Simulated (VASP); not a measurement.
# PaS (Fm-3m) in VASP: further runs

The runs below take PaS through single point, with PBEsol.

Everything below comes from runs of VASP 6.6.1. Logs are shortened: lines on timing, memory, paths and dates and some standing lists are left out, and cuts for length are marked.

### Step 1. The cell of the first run

Symmetry: Fm-3m, No. 225, cubic system. The conventional cell has a = 5.437 Å, b = 5.437 Å, c = 5.437 Å, α = 90.00°, β = 90.00°, γ = 90.00°. Within 3.6 Å of Pa (site symmetry m-3m) lie 6 S at 2.72 Å. Within 3.6 Å of S (site symmetry m-3m) lie 6 Pa at 2.72 Å.

### Step 2. Single point, PBEsol, collinear spin (20.10 Å³/atom)

INCAR

```
SYSTEM = PaS
PREC = Accurate
ENCUT = 500
EDIFF = 1E-6
ISMEAR = 0
SIGMA = 0.05
LREAL = .False.
LASPH = .True.
NELM = 200
ALGO = Normal
ISIF = 2
LWAVE = .False.
LCHARG = .False.
ISPIN = 2
MAGMOM = 0.05 0
LORBIT = 11
LMAXMIX = 6
GGA = PS
NBANDS = 20
GGA_COMPAT = .False.
```

KPOINTS

```
Automatic mesh
0
Gamma
  10 10 10
  0 0 0
```

POSCAR

```
PaS
1.0
    0.0000000000      2.7187397925      2.7187397925
    2.7187397925      0.0000000000      2.7187397925
    2.7187397925      2.7187397925      0.0000000000
Pa S
1 1
Direct
    0.5000000000      0.5000000000      0.5000000000
    0.0000000000      0.0000000000      0.0000000000
```

Potentials or basis: VASP PAW PBE potentials, release 64 (Pa, S).

Launch:

```sh
$ cat potpaw_PBE.64/Pa/POTCAR potpaw_PBE.64/S/POTCAR > POTCAR
$ mpirun -np 1 vasp_std > vasp.out
```

OUTCAR:

```text
SYSTEM = PaS
   PREC = Accurate
   ENCUT = 500
   EDIFF = 1E-6
   ISMEAR = 0
   LREAL = .False.
   LASPH = .True.
   NELM = 200
   ISIF = 2
   ISPIN = 2
   LORBIT = 11
   GGA = PS

 ion  position               nearest neighbor table
   1  0.500  0.500  0.500-   2 2.72   2 2.72   2 2.72   2 2.72   2 2.72   2 2.72
   2  0.000  0.000  0.000-   1 2.72   1 2.72   1 2.72   1 2.72   1 2.72   1 2.72

  LATTYP: Found a face centered cubic cell.
 ALAT       =     5.4374795850

  Lattice vectors:

 A1 = (   0.0000000000,   2.7187397925,   2.7187397925)
 A2 = (   2.7187397925,   0.0000000000,   2.7187397925)
 A3 = (   2.7187397925,   2.7187397925,   0.0000000000)

Analysis of symmetry for initial positions (statically):
=====================================================================
 Subroutine PRICEL returns:
 Original cell was already a primitive cell.

 Routine SETGRP: Setting up the symmetry group for a
 face centered cubic supercell.

 Subroutine GETGRP returns: Found 48 space group operations
 (whereof 48 operations were pure point group operations)
 out of a pool of 48 trial point group operations.

The static configuration has the point symmetry O_h .

Analysis of symmetry for dynamics (positions and initial velocities):
=====================================================================
 Subroutine PRICEL returns:
 Original cell was already a primitive cell.

 Routine SETGRP: Setting up the symmetry group for a
 face centered cubic supercell.

 Subroutine GETGRP returns: Found 48 space group operations
 (whereof 48 operations were pure point group operations)
 out of a pool of 48 trial point group operations.

The dynamic configuration has the point symmetry O_h .

Analysis of structural, dynamic, and magnetic symmetry:
=====================================================================
 Subroutine PRICEL returns:
 Original cell was already a primitive cell.

 Routine SETGRP: Setting up the symmetry group for a
 face centered cubic supercell.

 Subroutine GETGRP returns: Found 48 space group operations
 (whereof 48 operations were pure point group operations)
 out of a pool of 48 trial point group operations.

The overall configuration has the point symmetry O_h .

 Subroutine INISYM returns: Found 48 space group operations
 (whereof 48 operations are pure point group operations),
 and found     1 'primitive' translations

----------------------------------------------------------------------------------------

                                     Primitive cell

  volume of cell :      40.1914

  direct lattice vectors                    reciprocal lattice vectors
     0.000000000  2.718739793  2.718739793    -0.183908736  0.183908736  0.183908736
     2.718739793  0.000000000  2.718739793     0.183908736 -0.183908736  0.183908736
     2.718739793  2.718739793  0.000000000     0.183908736  0.183908736 -0.183908736

  length of vectors
     3.844878687  3.844878687  3.844878687     0.318539276  0.318539276  0.318539276

  position of ions in fractional coordinates (direct lattice)
     0.500000000  0.500000000  0.500000000
     0.000000000  0.000000000  0.000000000

  ion indices of the primitive-cell ions
   primitive index   ion index
                 1           1
                 2           2

----------------------------------------------------------------------------------------

 KPOINTS: Automatic mesh

Automatic generation of k-mesh.
 Grid dimensions read from file:
 generate k-points for:   10   10   10

 Generating k-lattice:

  Cartesian coordinates                     Fractional coordinates (reciprocal lattice)
    -0.018390874  0.018390874  0.018390874     0.100000000  0.000000000  0.000000000
     0.018390874 -0.018390874  0.018390874     0.000000000  0.100000000  0.000000000
     0.018390874  0.018390874 -0.018390874     0.000000000  0.000000000  0.100000000

  Length of vectors
     0.031853928  0.031853928  0.031853928

  Shift w.r.t. Gamma in fractional coordinates (k-lattice)
     0.000000000  0.000000000  0.000000000

 Subroutine IBZKPT returns following result:
 ===========================================

 Found     47 irreducible k-points:

 Following reciprocal coordinates:
            Coordinates               Weight
  0.000000  0.000000  0.000000      1.000000
  0.100000  0.000000  0.000000      8.000000
  0.200000  0.000000  0.000000      8.000000
  0.300000  0.000000  0.000000      8.000000
  0.400000  0.000000  0.000000      8.000000
  0.500000  0.000000  0.000000      4.000000
[... 16 lines left out ...]
  0.300000  0.300000  0.000000      6.000000
  0.400000  0.300000  0.000000     24.000000
 [... further k-points ...]
   k-points           NKPTS =     47   k-points in BZ     NKDIM =     47   number of bands    NBANDS=     20
   number of dos      NEDOS =    301   number of ions     NIONS =      2
   total plane-waves  NPLWV =  21952
   dimension x,y,z NGX =    28 NGY =   28 NGZ =   28
   dimension x,y,z NGXF=    56 NGYF=   56 NGZF=   56
   ions per type =               1   1
   NGX,Y,Z   is equivalent  to a cutoff of  12.11, 12.11, 12.11 a.u.
   NGXF,Y,Z  is equivalent  to a cutoff of  24.21, 24.21, 24.21 a.u.
 SYSTEM =  PaS
   PREC   = accura    normal or accurate (medium, high low for compatibility)
   ISTART =      0    job   : 0-new  1-cont  2-samecut
   ICHARG =      2    charge: 1-file 2-atom 10-const
   ISPIN  =      2    spin polarized calculation?
   LNONCOLLINEAR =      F non collinear calculations
   LSORBIT =      F    spin-orbit coupling
   LASPH  =      T    aspherical Exc in radial PAW
   ENCUT  =  500.0 eV  36.75 Ry    6.06 a.u.   7.01  7.01  7.01*2*pi/ulx,y,z
   NELM   =    200;   NELMIN=  2; NELMDL= -5     # of ELM steps
   EDIFF  = 0.1E-05   stopping-criterion for ELM
   LREAL  =      F    real-space projection
   EDIFFG = 0.1E-04   stopping-criterion for IOM
   NSW    =      0    number of steps for IOM
   IBRION =     -1    ionic relax: 0-MD 1-quasi-New 2-CG
   NFREE  =      0    steps in history (QN), initial steepest desc. (CG)
   ISIF   =      2    stress and relaxation
   ISYM   =      2    0-nonsym 1-usesym 2-fastsym
   POTIM  = 0.5000    time-step for ionic-motion
   TEBEG  =    0.0;   TEEND  =   0.0 temperature during run
   PSTRESS=    0.0 pullay stress
   NELECT =      19.0000    total number of electrons
   NUPDOWN=      -1.0000    fix difference up-down
   EMIN   =  10.00;   EMAX   =-10.00  energy-range for DOS
[... 5 lines left out ...]
     AMIX     =   0.40;   BMIX     =  1.00
     AMIX_MAG =   1.60;   BMIX_MAG =  1.00
  volume/ion in A,a.u.               =      20.10       135.61
  Fermi-wavevector in a.u.,A,eV,Ry     =   1.275308  2.409983 22.128655  1.626410
  Thomas-Fermi vector in A             =   2.408027
   LORBIT       =     11    0 simple, 1 ext, 2 COOP (PROOUT), +10 PAW based schemes
   GGA     = PS    functional components
   LHFCALC =     F    Hartree Fock is set to
   AEXX    =    0.0000 exact exchange contribution
   IVDW    =     0    specifies the selected vdW correction
   LEPSILON=     F    determine dielectric tensor
   LRPA    =     F    only Hartree local field effects (RPA)
 spin polarized calculation
 Gauss-broadening in eV      SIGMA  =   0.05
  energy-cutoff  :      500.00
  volume of cell :       40.19
 maximum number of plane-waves:      1034
   NGX = 13   NGY = 13   NGZ = 13

 number of electron      18.9999998 magnetization      -0.0007049

 number of electron      18.9999998 magnetization       0.0000126

 Free energy of the ion-electron system (eV)
  ---------------------------------------------------
  ext. energy  EPLUGINS =         0.00000000
  ---------------------------------------------------
  free energy    TOTEN  =       -17.98659270 eV

  energy without entropy =      -17.98507160  energy(sigma->0) =      -17.98583215

 E-fermi :  11.8127     XC(G=0): -11.8395

 val. band max:       11.7856564978   @ k =   0.3000   0.1000   0.0000
 cond. band min:      11.8844961913   @ k =  -0.4000   0.1000   0.0000
 fundamental gap:      0.0988396935
 Fermi energy:        11.8126575033

 spin component 1

 k-point     1 :       0.0000    0.0000    0.0000
  band No.  band energies     occupation
      1     -30.4912      1.00000
      2      -6.6351      1.00000
      3      -6.6351      1.00000
      4      -6.6351      1.00000
      5      -3.3493      1.00000
      6       7.5497      1.00000
[... 12 lines left out ...]
     19      14.6029      0.00000
     20      14.6029      0.00000
[... 507 lines left out ...]
 k-point    24 :       0.4000    0.3000    0.0000
  band No.  band energies     occupation
      1     -30.4032      1.00000
      2      -7.9215      1.00000
      3      -7.0902      1.00000
      4      -7.0316      1.00000
      5      -2.3852      1.00000
      6       6.5651      1.00000
[... 12 lines left out ...]
     19      16.8794      0.00000
     20      16.9955      0.00000

 [... further k-points ...]

 spin component 2

 k-point     1 :       0.0000    0.0000    0.0000
  band No.  band energies     occupation
      1     -30.4914      1.00000
      2      -6.6350      1.00000
      3      -6.6350      1.00000
      4      -6.6350      1.00000
      5      -3.3494      1.00000
      6       7.5497      1.00000
[... 12 lines left out ...]
     19      14.6029      0.00000
     20      14.6029      0.00000
[... 507 lines left out ...]
 k-point    24 :       0.4000    0.3000    0.0000
  band No.  band energies     occupation
      1     -30.4033      1.00000
      2      -7.9214      1.00000
      3      -7.0901      1.00000
      4      -7.0315      1.00000
      5      -2.3852      1.00000
      6       6.5651      1.00000
[... 12 lines left out ...]
     19      16.8795      0.00000
     20      16.9956      0.00000

 [... further k-points ...]

------------------------ aborting loop because EDIFF is reached ----------------------------------------

  FORCE on cell =-STRESS in cart. coord.  units (eV):
  Direction    XX          YY          ZZ          XY          YZ          ZX
  --------------------------------------------------------------------------------------
  -------------------------------------------------------------------------------------
  Total        0.0454280      0.0454280      0.0454280      0.0000000      0.0000000      0.0000000
  in kB        1.8109301      1.8109301      1.8109301      0.0000000      0.0000000      0.0000000
  external PRESSURE =       1.8109301 kB  Pullay stress =       0.0000000 kB

 VOLUME and BASIS-vectors are now :
 -----------------------------------------------------------------------------
  energy-cutoff  :      500.00
  volume of cell :       40.19
      direct lattice vectors                 reciprocal lattice vectors
     0.000000000  2.718739793  2.718739793    -0.183908736  0.183908736  0.183908736
     2.718739793  0.000000000  2.718739793     0.183908736 -0.183908736  0.183908736
     2.718739793  2.718739793  0.000000000     0.183908736  0.183908736 -0.183908736

 POSITION                                       TOTAL-FORCE (eV/Angst)
 -----------------------------------------------------------------------------------
      2.71874      2.71874      2.71874         0.000000     -0.000000     -0.000000
      0.00000      0.00000      0.00000        -0.000000      0.000000      0.000000
 -----------------------------------------------------------------------------------
    total drift:                                0.000000      0.000000      0.000000

  FREE ENERGIE OF THE ION-ELECTRON SYSTEM (eV)
  ---------------------------------------------------
  free  energy   TOTEN  =       -17.9865926974 eV

  energy  without entropy=      -17.9850716003  energy(sigma->0) =      -17.98583215

 total charge

# of ion       s       p       d       f       tot
--------------------------------------------------
    1        2.126   5.936   1.341   1.418  10.822
    2        1.318   2.433   0.000   0.000   3.751
--------------------------------------------------
tot          3.443   8.369   1.341   1.418  14.572

 magnetization (x)

# of ion       s       p       d       f       tot
--------------------------------------------------
    1        0.000  -0.000   0.000  -0.000  -0.000
    2        0.000   0.000   0.000   0.000   0.000
--------------------------------------------------
tot          0.000   0.000   0.000  -0.000  -0.000
```

Run time: 2 min. Hardware: 1 thread of Intel Xeon 8259CL, shared host; peak memory 0.22 GiB.

What came out:

```
Free energy                                           : -17.9866 eV
Pressure                                              : 0.2 GPa
Net moment                                            : 0.00 μB per cell
Valence electrons inside the program's atomic spheres : Pa 10.82; S 3.75
```

Caveat: the PAW data sets were made with another functional, which shifts forces and pressure a little; spin-orbit coupling is left out, which moves the levels of the heavy elements.

### Step 3. Single point, PBEsol, collinear spin

This run uses another cell than the first one, of 20.18 Å³/atom.

INCAR

```
SYSTEM = PaS
PREC     = Accurate       ! precision mode
ENCUT    = 500            ! plane-wave cutoff, eV
EDIFF    = 1E-6           ! SCF threshold, eV
ISMEAR   = 0              ! smearing method
SIGMA    = 0.05           ! smearing width, eV
LREAL    = .FALSE.        ! projectors in reciprocal space
LASPH    = .TRUE.         ! aspherical terms in the spheres
NELM     = 200            ! most SCF steps
ALGO     = Normal         ! electronic algorithm
ISIF     = 2              ! what is computed and relaxed
LWAVE    = .FALSE.        ! write WAVECAR
LCHARG   = .FALSE.        ! write CHGCAR
ISPIN    = 2              ! spin polarisation
MAGMOM   = 0.33 0         ! initial moments
LORBIT   = 11             ! projections on sites
LMAXMIX  = 6              ! l up to which the mixer works
GGA      = PS             ! functional
NBANDS   = 20             ! bands
GGA_COMPAT= .FALSE.
```

KPOINTS

```
regular mesh
0
G
  10 10 10
  0 0 0
```

POSCAR

```
PaS
1.0
    0.0000000000      2.7223744757      2.7223744757
    2.7223744757      0.0000000000      2.7223744757
    2.7223744757      2.7223744757      0.0000000000
Pa S
1 1
Direct
    0.5000000000      0.5000000000      0.5000000000
    0.0000000000      0.0000000000      0.0000000000
```

Potentials or basis: VASP PAW PBE potentials, release 64 (Pa, S).

Launch:

```sh
$ cat potpaw_PBE.64/Pa/POTCAR potpaw_PBE.64/S/POTCAR > POTCAR
$ mpirun -np 1 vasp_std > vasp.out
```

Wall time 1.9 min (1 thread of Intel Xeon 8259CL, shared host); peak memory 0.22 GiB.

It converged, with:

```yaml
Free_energy: -17.9865 eV
Pressure: -0.4 GPa
Net_moment: 0.00 μB per cell
Valence_electrons_inside_the_program's_atomic_spheres: Pa 10.81; S 3.75
```

Levels at points of the mesh, in eV from the Fermi level:
Spin up:
```
           k point  band 5  band 6  band 7  band 8  band 9  band 10  band 11  band 12  band 13  band 14
(0.00, 0.00, 0.00)  -15.15   -4.26   -4.26   -4.26   -0.63    -0.63    -0.63    -0.17     0.66     0.66
(0.50, 0.00, 0.00)  -12.41   -7.40   -5.95   -5.95   -0.21     0.13     0.13     0.90     0.90     1.27
(0.50, 0.50, 0.00)  -14.89   -3.84   -3.84   -3.51   -3.24     0.52     0.57     0.82     0.82     1.21
```
Spin down:
```
           k point  band 5  band 6  band 7  band 8  band 9  band 10  band 11  band 12  band 13  band 14
(0.00, 0.00, 0.00)  -15.15   -4.26   -4.26   -4.26   -0.63    -0.63    -0.63    -0.17     0.66     0.66
(0.50, 0.00, 0.00)  -12.41   -7.40   -5.95   -5.95   -0.21     0.13     0.13     0.90     0.90     1.27
(0.50, 0.50, 0.00)  -14.89   -3.84   -3.84   -3.51   -3.24     0.52     0.57     0.82     0.82     1.21
```

Caveat: the PAW data sets were made with another functional, which shifts forces and pressure a little; spin-orbit coupling is left out, which moves the levels of the heavy elements.

(Part 1 of 2 ends here.)
